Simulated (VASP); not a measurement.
Dy: electric field gradients with PBE

Crystal: Dy.

```
CELL_PARAMETERS angstrom
0.00000 3.21951 3.21951
3.21951 0.00000 3.21951
3.21951 3.21951 0.00000
ATOMIC_POSITIONS crystal
Dy 0.00000 0.00000 0.00000
Dy 0.25000 0.25000 0.25000
```

| Property | Result |
| --- | --- |
| Program | VASP 6.6.1 |
| Task | electric field gradients |
| Functional | PBE |
| Potentials or basis | VASP PAW PBE potentials, release 64 (Dy) |
| Cutoff | 520 eV |
| k mesh | 9 × 9 × 9 |
| Occupations | fermi-dirac, width 0.05 eV |
| Spin | collinear spin, ferromagnetic start |
| Starting moments | [5.0, 5.0] μB |
| Dipole correction | no |
| Further INCAR settings | ALGO = Normal; EDIFF = 1e-08; NBANDS = 31 |

```yaml
Pressure: 0.2 GPa
Net_moment: 9.05 μB per cell
Site_moments: Dy +4.39 μB
Valence_electrons_inside_the_program's_atomic_spheres: Dy 18.06
```

Levels at points of the mesh, in eV from the Fermi level:
Spin up:
| k point | band 21 | band 22 | band 23 | band 24 | band 25 | band 26 | band 27 | band 28 |
| --- | --- | --- | --- | --- | --- | --- | --- | --- |
| (0.00, 0.00, 0.00) | -2.35 | -2.35 | -2.35 | -0.11 | -0.11 | 1.19 | 1.19 | 1.19 |
Spin down:
| k point | band 14 | band 15 | band 16 | band 17 | band 18 | band 19 |
| --- | --- | --- | --- | --- | --- | --- |
| (0.00, 0.00, 0.00) | 0.11 | 0.11 | 0.35 | 0.35 | 0.60 | 0.60 |

Wall time 4.2 min on 1 thread of Intel(R) Xeon(R) 6975P-C (Granite Rapids) (shared host), peak memory 0.32 GiB.

Caveat: the magnetic or orbital state may not be the lowest; without QUAD_EFG the Cq values of the log hold for a quadrupole moment of 1 mb, not for the nuclei; spin-orbit coupling is left out, which moves the levels of the heavy elements. The state reached can hang on the start; a lower one may exist.
